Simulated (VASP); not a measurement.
Input of a VASP 6.6.1 run:

INCAR

```
PREC     = Accurate       # precision mode
ENCUT    = 520            # plane-wave cutoff, eV
EDIFF    = 1E-6           # SCF threshold, eV
ISMEAR   = -1             # smearing method
SIGMA    = 0.01           # smearing width, eV
LREAL    = False          # projectors in reciprocal space
LASPH    = True           # aspherical terms in the spheres
NELM     = 120            # most SCF steps
ALGO     = Normal         # electronic algorithm
ISIF     = 2              # what is computed and relaxed
LWAVE    = False          # write WAVECAR
LCHARG   = False          # write CHGCAR
GGA      = PE             # functional
NBANDS   = 104            # bands
GGA_COMPAT= False
```

File KPOINTS:

```
Automatic mesh
0
Gamma
  1 1 1
```

POSCAR

```
Hf7GeO15
1.0
   -3.6047748000      3.6047748000      5.2647067900
    3.6047748000     -3.6047748000      5.2647067900
    3.6047748000      3.6047748000     -5.2647067900
Hf Ge O
7 1 15
Direct
   -0.0352341276      0.0137730947      0.4241540969
   -0.0343579516      0.4726530550     -0.0707446412
    0.4213094032     -0.0642908346     -0.1156314952
   -0.0639613328      0.0107090737     -0.0680175638
   -0.0338139748      0.4782719674      0.3934826941
    0.4605992034     -0.0445162618      0.3801018305
    0.4339852722      0.4565171929     -0.0944093650
    0.4989948757      0.5166406382      0.4231240742
   -0.0377568834      0.3639877692      0.6069200217
    0.3050834316      0.6176721681      0.1305449095
    0.5336964172      0.8393361759      0.6296477938
    0.3088462141      0.2033321331      0.8959254542
    0.7135947809      0.6022155625      0.3912055754
    0.7846538706      0.1282003801      0.1215224319
    0.9266512571      0.7836541134      1.0366363247
    0.1030057117      0.3510402075      0.1656526505
    0.2471744657      0.9642331291      1.0540611303
    0.7330383938      0.4293800349      0.9889677436
    0.6122047073      0.8672849970      0.1740580299
    0.2853807603      0.1616082572      0.5171610165
    0.3011695464      0.5965376510      0.7000230639
    0.8175748629      0.0875711467      0.6574524434
    1.0976247083      0.7916085044      0.4949536653
```

Potentials or basis: VASP PAW PBE potentials, release 64 (Hf_pv, Ge_d, O).

Launch:

```sh
$ cat potpaw_PBE.64/Hf_pv/POTCAR potpaw_PBE.64/Ge_d/POTCAR potpaw_PBE.64/O/POTCAR > POTCAR
$ mpirun -np 1 vasp_gam > vasp.out
```

Problem. What does it give for the largest force?

Solution. 0.594 eV/Å.

Problem. Predict the pressure.

Solution. -1.4 GPa.

Stress tensor (GPa, compression positive):
```
 0.67  2.98  0.19
 2.98 -5.64  0.33
 0.19  0.33  0.89
```

Caveat: the k points lie up to 1.06 Å⁻¹ apart, too coarse for converged energies, forces and pressures.

Timing: the PBE single point behind this (23 atoms in its input) needed 2.4 min (wall time) on one MPI rank of Intel Xeon 8259CL. The host was shared with other jobs, which can slow a run.
